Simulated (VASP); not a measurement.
## GaN: single point with PBE

GaN:

```
Ga N
1.0
    -3.21843    0.00000    0.00000
    -1.60921   -2.78724    0.00000
     0.00000    0.00000   10.98606
Ga N
4 4
Cartesian
  -1.6092 -0.9291 1.6339
  -1.6092 -0.9291 6.8769
  -3.2184 -1.8582 9.4984
  -3.2184 -1.8582 4.2554
  -1.6092 -0.9291 8.8522
  -1.6092 -0.9291 3.6091
  -3.2184 -1.8582 0.9876
  -3.2184 -1.8582 6.2307
```

* Program: VASP 6.6.1
* Task: single point
* Functional: PBE
* Potentials or basis: VASP PAW PBE potentials, release 64 (Ga_d, N)
* Cutoff: 520 eV
* k mesh: 10 × 10 × 3
* Occupations: gaussian, width 0.05 eV
* Spin: no spin polarisation

* Pressure: -3.2 GPa
* Largest force: 1.753 eV/Å
* Band gap on the k mesh: 0.56 eV, direct

Forces on the atoms (eV/Å):
```
Ga   0.000  0.000 -1.179
Ga   0.000  0.000 -0.509
Ga   0.000  0.000  1.753
Ga   0.000  0.000 -0.516
N    0.000  0.000  0.638
N    0.000  0.000  0.549
N    0.000  0.000 -1.223
N    0.000  0.000  0.488
```

Stress tensor (GPa, compression positive):
```
-0.75  0.00  0.00
 0.00 -0.75  0.00
 0.00  0.00 -8.23
```

Levels at points of the mesh, in eV from the valence-band top:
```csv
k point,band 32,band 33,band 34,band 35,band 36,band 37,band 38,band 39,band 40,band 41
"(0.00, 0.00, 0.00)",-0.87,-0.87,-0.61,0.00,0.00,0.56,2.89,3.36,3.93,5.84
"(0.50, 0.00, 0.00)",-2.72,-2.39,-2.15,-1.62,-1.21,2.83,3.43,4.37,4.47,5.09
```

Wall time 3.9 min on 1 thread of Intel Xeon 8259CL, on a shared host, peak memory 0.27 GiB.

Caveat: forces of over 1 eV/Å act on the atoms, so gaps and moduli don't describe the material at rest.
